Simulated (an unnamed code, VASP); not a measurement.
# BeTe: VASP beside the unnamed code

```
Be Te
1.0
     7.17581    0.00000    0.00000
     0.00000    4.07320    0.00000
     0.00000    0.00000    6.93983
Be Te
4 4
Direct
  0.85571 0.75000 0.40577
  0.64429 0.25000 0.90577
  0.35571 0.75000 0.09423
  0.14429 0.25000 0.59423
  0.79715 0.25000 0.59293
  0.70285 0.75000 0.09293
  0.29715 0.25000 0.90707
  0.20285 0.75000 0.40707
```

Alike in both runs: functional PBE; k mesh 4 × 4 × 4; occupations gaussian, width 0.1 eV; no spin polarisation.

The unnamed code relaxed the structure, and its values are those at the end. VASP's run is a single point on that final structure, the one shown.

```csv
,VASP,unnamed code
version,VASP 6.6.1,unnamed code
potentials or method,"VASP PAW PBE potentials, release 64 (Be, Te)","scalar-relativistic, plane waves, PAW"
plane-wave cutoff (eV),520,420
valence electrons in the cell,32,72
```

VASP gave:

- gap on the k mesh at the Fermi level (eV): 2.21
- least direct gap on the mesh (eV): 2.21
- pressure (GPa): 0.2
- rms of the force components (eV/Å): 0.021

Q: Which values does the unnamed code return?

A: gap on the k mesh at the Fermi level (eV): 2.22; least direct gap on the mesh (eV): 2.22; pressure (GPa): 0.1; rms of the force components (eV/Å): 0.017.

VASP's potentials hold 32 valence electrons a cell and the unnamed code's 72, so a difference there can come from the potentials and not from the codes.

Spin-orbit coupling is off throughout.

Run times:

- unnamed code: 73 s of wall time on 1 thread of an Arm Neoverse V2, started by `dft run input.yaml --threads 1 --pin off --max-ram 2560MiB --backend cpu --events-out ev --progress --plain --runs-dir out`.

Each time is that of a single run on a host shared with other jobs, which can slow it. The unnamed code's time covers its whole relaxation, of 6 steps. The unnamed code was a development build.
